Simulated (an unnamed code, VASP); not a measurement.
## Ge: VASP beside the unnamed code

```
Ge
1.0
     0.00000    2.88053    2.96695
     2.88053    0.00000    2.96695
     2.88053    2.88053    0.00000
Ge
2
Direct
  0.50000 0.50000 0.50000
  0.75000 0.75000 0.75000
```

Change from the starting cell: strain +0.000 along x and y, +0.030 along z, atoms carried along.

Alike in both runs: task single point; functional PBE; k mesh 18 × 18 × 18; occupations gaussian, width 0.15 eV; no spin polarisation.

|  | VASP | unnamed code |
| --- | --- | --- |
| version | VASP 6.6.1 | unnamed code |
| potentials or method | VASP PAW PBE potentials, release 64 (Ge_d) | scalar-relativistic, plane waves, PAW |
| plane-wave cutoff (eV) | 520 | 420 |
| valence electrons in the cell | 28 | 28 |

|  | VASP | unnamed code | unnamed code less VASP |
| --- | --- | --- | --- |
| gap on the k mesh at the Fermi level (eV) | none | none | - |
| pressure (GPa) | -1.7 | -1.6 | +0.09 |
| traceless stress, the component that is largest in VASP (GPa) | -1.33 | -1.33 | +0.002 |

A gap of «none» marks a metal or a gap that the smearing closes. The functional is the same, so the differences come from potentials, cutoffs and numerics.

How long it took:

- unnamed code: 28 s of wall time on 2 threads of an Intel Xeon at 2.5 GHz (Skylake/Cascade Lake), started by `dft run input.yaml --threads 2 --pin off --max-ram 5120MiB --backend cpu --events-out ev --progress --plain --runs-dir out`.

Each time is that of a single run on a host shared with other jobs, which can slow it. A run may also have computed things that aren't shown. The unnamed code was a development build.
